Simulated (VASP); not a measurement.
# H (Fm-3m) in VASP: a series of runs, part 2 of 2

VASP 6.6.1.

## Step 3: Single point, PBE

This run uses another cell than the first one, of 2.98 Å³/atom, 1.042 times its volume.

File INCAR:

```
SYSTEM = H
  PREC = Accurate
  ENCUT = 520
  EDIFF = 1E-6
  ISMEAR = -1
  SIGMA = 0.05
  LREAL = .FALSE.
  LASPH = .TRUE.
  NELM = 80
  ALGO = Normal
  ISIF = 2
  LWAVE = .FALSE.
  LCHARG = .FALSE.
  GGA = PE
  NBANDS = 6
```

File KPOINTS:

```
Automatic mesh
0
G
  20 20 20
  0 0 0
```

File POSCAR:

```
H
1.0
    0.0000000000      1.1418383380      1.1418383380
    1.1418383380      0.0000000000      1.1418383380
    1.1418383380      1.1418383380      0.0000000000
H
1
Direct
    0.0000000000      0.0000000000      0.0000000000
```

Potentials or basis: VASP PAW PBE potentials, release 64 (H).

The run is started by

```console
$ cat potpaw_PBE.64/H/POTCAR > POTCAR
$ mpirun -np 1 vasp_std > vasp.out
```

OUTCAR:

```text
SYSTEM = H
   PREC = Accurate
   ENCUT = 520
   EDIFF = 1E-6
   ISMEAR = -1
   LREAL = .FALSE.
   LASPH = .TRUE.
   NELM = 80
   ISIF = 2
   GGA = PE

 ion  position               nearest neighbor table
   1  0.000  0.000  0.000-

  LATTYP: Found a face centered cubic cell.
 ALAT       =     2.2836766760

  Lattice vectors:

 A1 = (   0.0000000000,   1.1418383380,   1.1418383380)
 A2 = (   1.1418383380,   0.0000000000,   1.1418383380)
 A3 = (   1.1418383380,   1.1418383380,   0.0000000000)
[... 185 lines left out ...]
      5      73.6693      0.00000
      6      77.0477      0.00000
[... 199 lines left out ...]
 k-point    24 :      -0.3500    0.0500    0.0000
  band No.  band energies     occupation
      1      -2.2891      2.00000
      2      21.8298      0.00000
      3      54.4248      0.00000
      4      64.4635      0.00000
      5      67.8528      0.00000
      6      71.5161      0.00000

 [... further k-points ...]
[... 5 lines left out ...]
  --------------------------------------------------------------------------------------
  -------------------------------------------------------------------------------------
  Total       -0.0135793     -0.0135793     -0.0135793      0.0000000     -0.0000000      0.0000000
  in kB       -7.3070907     -7.3070907     -7.3070907      0.0000000     -0.0000000      0.0000000
  external PRESSURE =      -7.3070907 kB  Pullay stress =       0.0000000 kB

 VOLUME and BASIS-vectors are now :
 -----------------------------------------------------------------------------
  energy-cutoff  :      520.00
  volume of cell :        2.98
      direct lattice vectors                 reciprocal lattice vectors
     0.000000000  1.141838338  1.141838338    -0.437890359  0.437890359  0.437890359
     1.141838338  0.000000000  1.141838338     0.437890359 -0.437890359  0.437890359
     1.141838338  1.141838338  0.000000000     0.437890359  0.437890359 -0.437890359

 POSITION                                       TOTAL-FORCE (eV/Angst)
 -----------------------------------------------------------------------------------
      0.00000      0.00000      0.00000        -0.000000     -0.000000     -0.000000
 -----------------------------------------------------------------------------------
    total drift:                               -0.000000      0.000000     -0.000000

  FREE ENERGIE OF THE ION-ELECTRON SYSTEM (eV)
  ---------------------------------------------------
  free  energy   TOTEN  =        -2.1455893237 eV

  energy  without entropy=       -2.1445287030  energy(sigma->0) =       -2.14505901
```

OSZICAR:

```text
N       E                     dE             d eps       ncg     rms          rms(c)
DAV:   1    -0.213224471419E+01   -0.21322E+01   -0.18357E+02  3798   0.641E+01
DAV:   2    -0.214562595448E+01   -0.13381E-01   -0.13367E-01  3900   0.237E+00
DAV:   3    -0.214562723203E+01   -0.12776E-05   -0.12770E-05  3570   0.192E-02
DAV:   4    -0.214562723165E+01    0.38101E-09   -0.77613E-11  3816   0.409E-05
DAV:   5    -0.214562723183E+01   -0.17829E-09    0.32320E-14  3132   0.951E-08    0.338E-01
DAV:   6    -0.214564509304E+01   -0.17861E-04   -0.66173E-06  3498   0.183E-02    0.203E-01
DAV:   7    -0.214558946297E+01    0.55630E-04   -0.15785E-05  3600   0.237E-02    0.362E-03
DAV:   8    -0.214558932365E+01    0.13932E-06   -0.42012E-08  2334   0.123E-03
   1 F= -.21455893E+01 E0= -.21450590E+01  d E =-.106062E-02
```

Run time: 1.6 s. Hardware: 1 thread of Intel Xeon 6975P-C, shared host; peak memory 0.1 GiB.

What came out:

- Free energy: -2.1456 eV
- Pressure: -0.7 GPa

## Step 4: Single point, PBE (volume scaled by 0.98)

File INCAR:

```
ALGO     = Normal         # electronic algorithm
EDIFF    = 1E-7           # SCF threshold, eV
ENCUT    = 520            # plane-wave cutoff, eV
GGA      = PE             # functional
ISIF     = 2              # what is computed and relaxed
ISMEAR   = -1             # smearing method
LASPH    = True           # aspherical terms in the spheres
LCHARG   = False          # write CHGCAR
LREAL    = False          # projectors in reciprocal space
LWAVE    = False          # write WAVECAR
NBANDS   = 6              # bands
NELM     = 80             # most SCF steps
PREC     = Accurate       # precision mode
SIGMA    = 0.05           # smearing width, eV
```

File KPOINTS:

```
k-points
0
Gamma
  20 20 20
```

File POSCAR:

```
H
1.0
    0.0000000000      1.1341747626      1.1341747626
    1.1341747626      0.0000000000      1.1341747626
    1.1341747626      1.1341747626      0.0000000000
H
1
Direct
    0.0000000000      0.0000000000      0.0000000000
```

The run is started by

```console
$ cat potpaw_PBE.64/H/POTCAR > POTCAR
$ mpirun -np 1 vasp_std > vasp.out
```

Run time: 1.7 s. Hardware: 1 thread of Intel Xeon 6975P-C, shared host; peak memory 0.1 GiB.

The run converged. Its results:

```
Free energy : -2.1453 eV
Pressure    : 1.5 GPa
```

Levels at points of the mesh, in eV from the Fermi level:
```csv
k point,band 1,band 2
"(0.00, 0.00, 0.00)",-16.69,56.08
"(0.50, 0.00, 0.00)",1.05,9.42
"(0.50, 0.50, 0.00)",7.53,16.06
```

Caveat: the cell differs from its parent crystal (volume scaled by 0.98).

## Step 5: The runs side by side

```tsv
cell	gap on the mesh (eV)	pressure (GPa)
a = 1.593 Å, angles 60.0°, 1 atom	none	3.9
a = 1.615 Å, angles 60.0°, 1 atom	none	-0.7
a = 1.604 Å, angles 60.0°, 1 atom	none	1.5
```

Alike in all rows: task single point; level PBE; potentials or basis VASP PAW PBE potentials, release 64 (H); no spin polarisation; k mesh 20 × 20 × 20; cutoff (eV) 520; smearing fermi-dirac 0.05 eV.

Total energies depend on the potentials used, so only differences within one code and one set of settings carry meaning.
